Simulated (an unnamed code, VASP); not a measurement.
**AlN: VASP beside the unnamed code**

```
Al N
1.0
     3.01767    0.00000    0.00000
    -1.50884    2.61338    0.00000
     0.00000    0.00000    4.97800
Al N
2 2
Direct
  0.33333 0.66667 0.00000
  0.66667 0.33333 0.50000
  0.33333 0.66667 0.38500
  0.66667 0.33333 0.88500
```

Change from the starting cell: equal xx and yy strain of -3 %, crystal datasets.

Alike in both runs: task electric field gradients; functional PBEsol; k mesh 11 × 11 × 6; occupations fermi-dirac, width 0.02 eV; no spin polarisation.

|  | VASP | unnamed code |
| --- | --- | --- |
| version | VASP 6.6.1 | unnamed code |
| potentials or method | VASP PAW PBE potentials, release 64 (Al, N), cutoff 520 eV | all-electron PAW with datasets made for the crystal, scalar-relativistic |

```tsv
	VASP	unnamed code	unnamed code less VASP
gap on the k mesh at the Fermi level (eV)	4.71	4.70	-0.009
pressure (GPa)	15.5	15.2	-0.29
traceless stress, the component that is largest in VASP (GPa)	-11.81	-11.63	+0.186
rms of the force components (eV/Å)	0.349	0.344	-0.0046
size of Vzz on the site where it differs most (V/Å²)	16.6	15.5	-1.18
```

VASP's potentials were made for PBE, not for PBEsol. Atom by atom the forces differ by 0.005 eV/Å (rms over components). The unnamed code ran all-electron here, and VASP with PAW potentials.

Time and hardware:

- unnamed code: 11 s of wall time on 1 thread of an Arm Neoverse V2, started by `dft run input.yaml --threads 1 --pin off --max-ram 6144MiB --backend cpu --events-out ev --progress --plain --runs-dir out`.

Each run was timed once on a host shared with other jobs, which can slow it. A time includes anything else that the run computed. The unnamed code was a development build.
